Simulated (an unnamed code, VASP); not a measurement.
**One calculation of Si, two programs**

```
Si
1.0
     3.70800    0.00000    0.00000
    -1.85400    3.21122    0.00000
     0.00000    0.00000   28.00000
Si
2
Cartesian
  0.0000 2.1408 14.1430
  1.8540 1.0704 13.8570
```

Alike in both runs: task single point; functional LDA; k mesh 15 × 15 × 1; occupations gaussian, width 0.1 eV; no spin polarisation.

```csv
,VASP,unnamed code
version,VASP 6.6.1,unnamed code
potentials or method,"VASP PAW LDA potentials, release 64 (Si), cutoff 520 eV","scalar-relativistic, plane waves, PAW"
valence electrons in the cell,8,8
```

|  | VASP | unnamed code | unnamed code less VASP |
| --- | --- | --- | --- |
| gap on the k mesh at the Fermi level (eV) | none | none | - |
| rms of the force components (eV/Å) | 0.227 | 0.227 | -0.0004 |

LDA's correlation is that of Perdew and Zunger in VASP and of Perdew and Wang (1992) in the unnamed code. Atom by atom the forces differ by 0.000 eV/Å (rms over components). A gap of «none» marks a metal or a gap that the smearing closes.

How long it took:

- unnamed code: 7.5 s of wall time on 1 thread of an Arm Neoverse V1, started by `dft run input.yaml --threads 1 --pin off --max-ram 3072MiB --backend cpu --events-out ev --progress --plain --runs-dir out`.

Each run was timed once on a shared host, so it is rough. A time includes anything else that the run computed. The unnamed code was a development build. These times show the scale of the cost.
